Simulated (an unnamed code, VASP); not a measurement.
# Two plane-wave programs on MoOs

```
Mo Os
1.0
     2.78176    0.00000    0.00000
    -1.39088    2.40907    0.00000
     0.00000    0.00000    4.50706
Mo Os
1 1
Direct
  0.70590 0.36325 0.47399
  0.36941 0.69223 0.97575
```

Alike in both runs: task single point; functional LDA; k mesh 9 × 9 × 5; no spin polarisation.

|  | VASP | unnamed code |
| --- | --- | --- |
| version | VASP 6.6.1 | unnamed code |
| potentials or method | VASP PAW LDA potentials, release 64 (Mo_sv, Os), cutoff 520 eV | plane waves, PAW |
| occupations | methfessel-paxton of order 1, width 0.05 eV | cold, width 0.05 eV |
| valence electrons in the cell | 22 | 30 |

```tsv
	VASP	unnamed code	unnamed code less VASP
rms of the force components (eV/Å)	0.037	0.037	-0.0005
```

LDA's correlation is that of Perdew and Zunger in VASP and of Perdew and Wang (1992) in the unnamed code. Atom by atom the forces differ by 0.002 eV/Å (rms over components). VASP's potentials hold 22 valence electrons a cell and the unnamed code's 30, so a difference there can come from the potentials and not from the codes. The unnamed code's warnings: force scf threshold loose.

Spin-orbit coupling is off throughout.
